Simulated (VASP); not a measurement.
# LaAl3N2 (P-6m2) in VASP: single point with PBE

Aim: the single point of LaAl3N2 with PBE.

Everything below comes from runs of VASP 6.6.1. Logs are shortened: lines on timing, memory, paths and dates and some standing lists are left out, and cuts for length are marked.

## 1. The cell of the first run

It takes space group P-6m2 (No. 187, hexagonal). Conventional cell: a = 5.355 Å, b = 5.355 Å, c = 7.017 Å, α = 90.00°, β = 90.00°, γ = 120.00°. La (site symmetry -6m2) has 6 Al at 3.09 Å and 6 N at 3.57 Å within 4.1 Å. Within 2.4 Å of Al (site symmetry -6m2) lie 2 N at 1.78 Å. Within 2.3 Å of Al (site symmetry -6m2) lie 2 N at 1.73 Å. Al (site symmetry -6m2) has 3 La at 3.09 Å and 3 Al at 3.09 Å and 6 N at 3.57 Å within 4.1 Å. N (site symmetry 3m) has 2 Al at 1.73 to 1.78 Å within 2.3 Å.

The cell was generated, and may not be a known phase.

## 2. Single point, PBE

File INCAR:

```
SYSTEM = LaAl3N2
PREC = Accurate ; ENCUT = 600
EDIFF = 1E-6 ; ISMEAR = 0
SIGMA = 0.2 ; LREAL = .False.
LASPH = .True. ; NELM = 200
ALGO = Normal ; ISIF = 2
LWAVE = .False. ; LCHARG = .False.
GGA = PE ; NBANDS = 24
GGA_COMPAT = .False. ; LMAXMIX = 6
```

File KPOINTS:

```
regular mesh
0
Gamma
  5 5 2
  0 0 0
```

File POSCAR:

```
LaAl3N2
1.0
    5.3554443481      0.0000000000      0.0000000000
   -2.6777221740      4.6379508540      0.0000000000
    0.0000000000      0.0000000000      7.0166580400
La Al N
1 3 2
Direct
    0.3333333333      0.6666666667      0.5000000000
    0.6666666667      0.3333333333      0.5000000000
    0.6666666667      0.3333333333      0.0000000000
    0.0000000000      0.0000000000      0.5000000000
    0.6666666667      0.3333333333      0.2462120934
    0.6666666667      0.3333333333      0.7537879066
```

Potentials or basis: VASP PAW PBE potentials, release 64 (La, Al, N).

The run is started by

```bash
cat potpaw_PBE.64/La/POTCAR potpaw_PBE.64/Al/POTCAR potpaw_PBE.64/N/POTCAR > POTCAR
mpirun -np 1 vasp_std > vasp.out
```

OUTCAR:

```text
SYSTEM = LaAl3N2
   PREC = Accurate
   ENCUT = 600
   EDIFF = 1E-6
   ISMEAR = 0
   LREAL = .False.
   LASPH = .True.
   NELM = 200
   ISIF = 2
   GGA = PE

 ion  position               nearest neighbor table
   1  0.333  0.667  0.500-   4 3.09   2 3.09   2 3.09   4 3.09   4 3.09   2 3.09
   2  0.667  0.333  0.500-   5 1.78   6 1.78   4 3.09   1 3.09   1 3.09   4 3.09   4 3.09   1 3.09

   3  0.667  0.333  0.000-   5 1.73   6 1.73
   4  0.000  0.000  0.500-   1 3.09   2 3.09   1 3.09   2 3.09   2 3.09   1 3.09
   5  0.667  0.333  0.246-   3 1.73   2 1.78
   6  0.667  0.333  0.754-   3 1.73   2 1.78

  LATTYP: Found a hexagonal cell.
 ALAT       =     5.3554443481
 C/A-ratio  =     1.3101915703

  Lattice vectors:

 A1 = (   5.3554443481,   0.0000000000,   0.0000000000)
 A2 = (  -2.6777221740,   4.6379508540,   0.0000000000)
 A3 = (   0.0000000000,   0.0000000000,   7.0166580400)

Analysis of symmetry for initial positions (statically):
=====================================================================
 Subroutine PRICEL returns:
 Original cell was already a primitive cell.

 Routine SETGRP: Setting up the symmetry group for a
 hexagonal supercell.

 Subroutine GETGRP returns: Found 12 space group operations
 (whereof 12 operations were pure point group operations)
 out of a pool of 24 trial point group operations.

The static configuration has the point symmetry D_3h.

Analysis of symmetry for dynamics (positions and initial velocities):
=====================================================================
 Subroutine PRICEL returns:
 Original cell was already a primitive cell.

 Routine SETGRP: Setting up the symmetry group for a
 hexagonal supercell.

 Subroutine GETGRP returns: Found 12 space group operations
 (whereof 12 operations were pure point group operations)
 out of a pool of 24 trial point group operations.

The dynamic configuration has the point symmetry D_3h.

 Subroutine INISYM returns: Found 12 space group operations
 (whereof 12 operations are pure point group operations),
 and found     1 'primitive' translations

----------------------------------------------------------------------------------------

[... 83 lines left out ...]
   ENCUT  =  600.0 eV  44.10 Ry    6.64 a.u.  10.70 10.70 14.01*2*pi/ulx,y,z
   NELM   =    200;   NELMIN=  2; NELMDL= -5     # of ELM steps
   EDIFF  = 0.1E-05   stopping-criterion for ELM
   LREAL  =      F    real-space projection
   EDIFFG = 0.1E-04   stopping-criterion for IOM
   NSW    =      0    number of steps for IOM
   IBRION =     -1    ionic relax: 0-MD 1-quasi-New 2-CG
   NFREE  =      0    steps in history (QN), initial steepest desc. (CG)
   ISIF   =      2    stress and relaxation
   ISYM   =      2    0-nonsym 1-usesym 2-fastsym
   POTIM  = 0.5000    time-step for ionic-motion
   TEBEG  =    0.0;   TEEND  =   0.0 temperature during run
   PSTRESS=    0.0 pullay stress
   NELECT =      30.0000    total number of electrons
   NUPDOWN=      -1.0000    fix difference up-down
   EMIN   =  10.00;   EMAX   =-10.00  energy-range for DOS
   EFERMI =   0.00;   METHOD = LEGACY
   ISMEAR =     0;   SIGMA  =   0.20  broadening in eV -4-tet -1-fermi 0-gaus
   EFERMI_NEDOS =   21; number of points for ismear=-14 and -15
   IALGO  =     38    algorithm
   IMIX   =      4    mixing-type and parameters
     AMIX     =   0.40;   BMIX     =  1.00
     AMIX_MAG =   1.60;   BMIX_MAG =  1.00
  volume/ion in A,a.u.               =      29.05       196.02
  Fermi-wavevector in a.u.,A,eV,Ry     =   0.910677  1.720931 11.283767  0.829333
  Thomas-Fermi vector in A             =   2.034868
   LORBIT       =      0    0 simple, 1 ext, 2 COOP (PROOUT), +10 PAW based schemes
   GGA     = PE    functional components
   LHFCALC =     F    Hartree Fock is set to
   AEXX    =    0.0000 exact exchange contribution
   IVDW    =     0    specifies the selected vdW correction
   LEPSILON=     F    determine dielectric tensor
   LRPA    =     F    only Hartree local field effects (RPA)
 non-spin polarized calculation
 Gauss-broadening in eV      SIGMA  =   0.20
  energy-cutoff  :      600.00
  volume of cell :      174.28
 maximum number of plane-waves:      5848
 NGX is ok and might be reduce to    48

 number of electron      29.9999997 magnetization

 Free energy of the ion-electron system (eV)
  ---------------------------------------------------
  ext. energy  EPLUGINS =         0.00000000
  ---------------------------------------------------
  free energy    TOTEN  =       -30.40757230 eV

  energy without entropy =      -30.32512890  energy(sigma->0) =      -30.36635060

 E-fermi :   3.0063     XC(G=0):  -7.4611

 val. band max:        2.9727262239   @ k =   0.2000   0.2000   0.5000
 cond. band min:       3.0094767996   @ k =   0.4000  -0.0000   0.5000
 fundamental gap:      0.0367505757
 Fermi energy:         3.0062772280

 k-point     1 :       0.0000    0.0000    0.0000
  band No.  band energies     occupation
      1     -30.4959      2.00000
      2     -14.3335      2.00000
      3     -14.1941      2.00000
      4     -14.1941      2.00000
      5     -11.3298      2.00000
      6     -10.7203      2.00000
[... 259 lines left out ...]
     23       4.3246      0.00000
     24       4.4355      0.00000

------------------------ aborting loop because EDIFF is reached ----------------------------------------

  FORCE on cell =-STRESS in cart. coord.  units (eV):
  Direction    XX          YY          ZZ          XY          YZ          ZX
  --------------------------------------------------------------------------------------
  -------------------------------------------------------------------------------------
  Total       -0.2449614     -0.2449614     -0.1661932     -0.0000000      0.0000000      0.0000000
  in kB       -2.2519372     -2.2519372     -1.5278190     -0.0000000      0.0000000      0.0000000
  external PRESSURE =      -2.0105645 kB  Pullay stress =       0.0000000 kB

 VOLUME and BASIS-vectors are now :
 -----------------------------------------------------------------------------
  energy-cutoff  :      600.00
  volume of cell :      174.28
      direct lattice vectors                 reciprocal lattice vectors
     5.355444348  0.000000000  0.000000000     0.186725869  0.107806231  0.000000000
    -2.677722174  4.637950854  0.000000000     0.000000000  0.215612462  0.000000000
     0.000000000  0.000000000  7.016658040     0.000000000  0.000000000  0.142517990

 POSITION                                       TOTAL-FORCE (eV/Angst)
 -----------------------------------------------------------------------------------
     -0.00000      3.09197      3.50833         0.000000     -0.000000      0.000000
      2.67772      1.54598      3.50833         0.000000     -0.000000      0.000000
      2.67772      1.54598      0.00000         0.000000     -0.000000      0.000000
      0.00000      0.00000      3.50833         0.000000     -0.000000      0.000000
      2.67772      1.54598      1.72759        -0.000000     -0.000000      0.008865
      2.67772      1.54598      5.28907        -0.000000      0.000000     -0.008865
 -----------------------------------------------------------------------------------
    total drift:                               -0.000000      0.000000     -0.000000

  FREE ENERGIE OF THE ION-ELECTRON SYSTEM (eV)
  ---------------------------------------------------
  free  energy   TOTEN  =       -30.4075723041 eV

  energy  without entropy=      -30.3251289000  energy(sigma->0) =      -30.36635060
```

OSZICAR:

```text
N       E                     dE             d eps       ncg     rms          rms(c)
DAV:   1     0.283948397630E+03    0.28395E+03   -0.11652E+04   480   0.138E+03
DAV:   2     0.356628107937E+02   -0.24829E+03   -0.21846E+03   640   0.260E+02
DAV:   3    -0.334826381906E+02   -0.69145E+02   -0.65153E+02   688   0.138E+02
DAV:   4    -0.396757587863E+02   -0.61931E+01   -0.61072E+01   872   0.473E+01
DAV:   5    -0.399080906930E+02   -0.23233E+00   -0.23098E+00   768   0.698E+00    0.158E+01
DAV:   6    -0.312852768545E+02    0.86228E+01   -0.77634E+01   720   0.359E+01    0.882E+00
DAV:   7    -0.305253887545E+02    0.75989E+00   -0.87319E+00   824   0.206E+01    0.369E+00
DAV:   8    -0.304402562546E+02    0.85132E-01   -0.91498E-01   704   0.542E+00    0.141E+00
DAV:   9    -0.304062904619E+02    0.33966E-01   -0.27451E-01   864   0.249E+00    0.546E-01
DAV:  10    -0.304118417662E+02   -0.55513E-02   -0.12865E-01   816   0.179E+00    0.423E-01
DAV:  11    -0.304074443160E+02    0.43975E-02   -0.18679E-02   776   0.674E-01    0.189E-01
DAV:  12    -0.304076198568E+02   -0.17554E-03   -0.15183E-02   872   0.544E-01    0.104E-01
DAV:  13    -0.304075076399E+02    0.11222E-03   -0.15330E-03   864   0.206E-01    0.315E-02
DAV:  14    -0.304075739607E+02   -0.66321E-04   -0.57609E-04   872   0.128E-01    0.343E-02
DAV:  15    -0.304075703340E+02    0.36267E-05   -0.18194E-04   768   0.596E-02    0.130E-02
DAV:  16    -0.304075713190E+02   -0.98502E-06   -0.43829E-05   896   0.301E-02    0.242E-03
DAV:  17    -0.304075723041E+02   -0.98507E-06   -0.28551E-06   504   0.654E-03
   1 F= -.30407572E+02 E0= -.30366351E+02  d E =-.824434E-01
```

Wall time 63 s (1 thread of Intel Xeon 8481C, shared host); peak memory 0.37 GiB.

Results:

| Property | Result |
| --- | --- |
| Free energy | -30.4076 eV |
| Pressure | -0.2 GPa |
| Largest force | 0.009 eV/Å |
| Band gap on the k mesh | zero (bands 15 and 16 overlap by 0.50 eV) |

Forces on the atoms (eV/Å):
```
La   0.000  0.000  0.000
Al   0.000  0.000  0.000
Al   0.000  0.000  0.000
Al   0.000  0.000  0.000
N    0.000  0.000  0.009
N    0.000  0.000 -0.009
```

Levels at points of the mesh, in eV from the Fermi level:
| k point | band 13 | band 14 | band 15 | band 16 | band 17 | band 18 |
| --- | --- | --- | --- | --- | --- | --- |
| (0.00, 0.00, 0.00) | -2.18 | -0.73 | -0.73 | -0.04 | 0.66 | 0.78 |
| (0.00, 0.00, 0.50) | -2.61 | -0.43 | -0.36 | -0.36 | 0.95 | 1.17 |

Caveat: the k points lie up to 0.45 Å⁻¹ apart; spin-orbit coupling is left out, which moves the levels of the heavy elements.

The gap in the log of VASP goes by the Fermi energy; the results here count the filled bands.